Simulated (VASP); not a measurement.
Write the native input for VASP 6.6.1 that does the following.

```
Task                   : single point
Functional             : PBE
Dispersion             : D3(BJ)
Potentials or basis    : VASP PAW PBE potentials, release 64 (S, Sn_d)
Cutoff                 : 400 eV
k mesh                 : 9 × 9 × 1
Occupations            : gaussian, width 0.02 eV
Spin                   : no spin polarisation
Dipole correction      : yes
Further INCAR settings : ALGO = Normal; EDIFF = 1e-06; NBANDS = 20; NELMDL = -8
```

The structure of SnS2 lies in POSCAR:

```
SnS2
1.0
    3.6650000000      0.0000000000      0.0000000000
   -1.8325000000      3.1739831049      0.0000000000
    0.0000000000      0.0000000000     31.9155374534
S Sn
2 1
Direct
    0.0000000000      0.0000000000      0.4547229373
    0.6666666667      0.3333333333      0.5453057766
    0.3333333333      0.6666666667      0.5000146952
```

The input as run:

INCAR

```
SYSTEM = SnS2
PREC = Accurate ; ENCUT = 400
EDIFF = 1E-6 ; ISMEAR = 0
SIGMA = 0.02 ; LREAL = .FALSE.
LASPH = .TRUE. ; NELM = 120
ALGO = Normal ; ISIF = 2
LWAVE = .FALSE. ; LCHARG = .FALSE.
LDIPOL = .TRUE. ; IDIPOL = 3
DIPOL = 0.5 0.5 0.500 ; GGA = PE
IVDW = 12 ; NBANDS = 20
GGA_COMPAT = .FALSE. ; NELMDL = -8
```

KPOINTS

```
regular mesh
0
G
  9 9 1
  0 0 0
```

Potentials or basis: VASP PAW PBE potentials, release 64 (S, Sn_d).

Run with:

```sh
$ cat potpaw_PBE.64/S/POTCAR potpaw_PBE.64/Sn_d/POTCAR > POTCAR
$ mpirun -np 1 vasp_std > vasp.out
```

It gave:

```json
{"Largest force": "0.420 eV/Å", "Band gap on the k mesh": "1.77 eV, indirect (least direct gap 1.97 eV)", "Dispersion energy per atom": "-0.234 eV"}
```

Caveat: spin-orbit coupling is left out, which moves the levels of the heavy elements.

It took 41 s on 1 thread of Intel(R) Xeon(R) 6975P-C (Granite Rapids), with other jobs on the host, peak memory 0.35 GiB.
